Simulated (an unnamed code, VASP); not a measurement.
**TlCo in VASP and in the unnamed code**

```
CELL_PARAMETERS angstrom
3.78704 0.00000 0.00000
1.89352 -5.21142 0.00000
0.00000 0.00000 -4.31921
ATOMIC_POSITIONS crystal
Co 0.07240 0.85520 0.25000
Co 0.92760 0.14480 0.75000
Tl 0.36178 0.27644 0.25000
Tl 0.63822 0.72356 0.75000
```

Alike in both runs: task single point; functional r2SCAN; k mesh 5 × 5 × 4; no spin polarisation.

|  | VASP | unnamed code |
| --- | --- | --- |
| version | VASP 6.6.1 | unnamed code |
| potentials or method | VASP PAW PBE potentials, release 64 (Co, Tl_d) | PAW plane waves |
| plane-wave cutoff (eV) | 520 | 500 |
| occupations | methfessel-paxton of order 1, width 0.001 eV | cold, width 0.001 eV |
| valence electrons in the cell | 44 | 60 |

```tsv
	VASP	unnamed code	unnamed code less VASP
gap on the k mesh at the Fermi level (eV)	none	none	-
pressure (GPa)	-13.8	-13.9	-0.12
traceless stress, the component that is largest in VASP (GPa)	3.35	3.40	+0.053
rms of the force components (eV/Å)	0.285	0.295	+0.0099
```

VASP's potentials were made for PBE, not for r2SCAN. Atom by atom the forces differ by 0.011 eV/Å (rms over components). A gap of «none» marks a metal or a gap that the smearing closes. VASP's potentials hold 44 valence electrons a cell and the unnamed code's 60, so a difference there can come from the potentials and not from the codes.

The k mesh is coarse, so the values compare programs but aren't converged. Spin-orbit coupling is off throughout.

Cost of the runs:

- unnamed code: 9.4 s of wall time on 1 thread of an Intel Xeon Platinum 8375C (Ice Lake), started by `dft run input.yaml --threads 1 --pin off --max-ram 2560MiB --backend cpu --events-out ev --progress --plain --runs-dir out`.

Each time is that of a single run on a host shared with other jobs, which can slow it. A run may also have computed things that aren't shown. The unnamed code was a development build. These times show the scale of the cost.
